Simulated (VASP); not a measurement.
Here is a VASP 6.6.1 calculation.

Contents of INCAR:

```
SYSTEM = Al2O3
PREC = Accurate ; ENCUT = 600
EDIFF = 1E-6 ; ISMEAR = 0
SIGMA = 0.02 ; LREAL = .False.
LASPH = .True. ; NELM = 100
ALGO = Normal ; ISIF = 3
LWAVE = .False. ; LCHARG = .False.
GGA = PE ; IVDW = 12
IBRION = 2 ; NSW = 70
EDIFFG = -0.02
```

The input KPOINTS:

```
regular mesh
0
Gamma
  8 6 4
  0 0 0
```

The input POSCAR:

```
Al2O3
1.0
    3.0555526554     -0.0000024387      0.0000247245
   -0.0000029732      3.5404818185     -0.0000856097
    0.0000627194     -0.0001781268      9.0742242559
Al O
4 6
Direct
    0.2431221781      0.7621939027      0.8716222851
    1.2431476039      0.7622156579      0.3060125084
   -0.2568646399      0.5109064086      0.5888123481
    0.7431556698      0.2593974877      0.0888438213
    0.7431432672      0.7500918299      0.4082328475
    0.7431509110      0.7592264097      0.0888812225
    0.2431344870      0.2856684310      0.5888270675
   -0.2568718891      0.7500763418      0.7694091576
    0.2431306284      0.2584588049      0.9468847269
    0.2431517836      0.2584647259      0.2307740151
```

Potentials or basis: VASP PAW PBE potentials, release 64 (Al, O).

Launch:

```console
$ cat potpaw_PBE.64/Al/POTCAR potpaw_PBE.64/O/POTCAR > POTCAR
$ mpirun -np 1 vasp_std > vasp.out
```

(1) Estimate the relaxed cell.

(2) What does it give for the dispersion energy per atom?

(3) What does it give for the relaxed volume?

Results:

(1) a = 3.039 Å, b = 3.523 Å, c = 8.958 Å, α = 90.00°, β = 90.00°, γ = 90.00°.

(2) -0.211 eV.

(3) 9.59 Å³/atom.

Run time: the PBE+D3(BJ) cell relaxation behind this (10 atoms in its input) needed 31 min of wall time on one MPI rank of Intel Xeon Platinum 8259CL (Skylake/Cascade Lake). The host was shared with other jobs, which can slow a run.
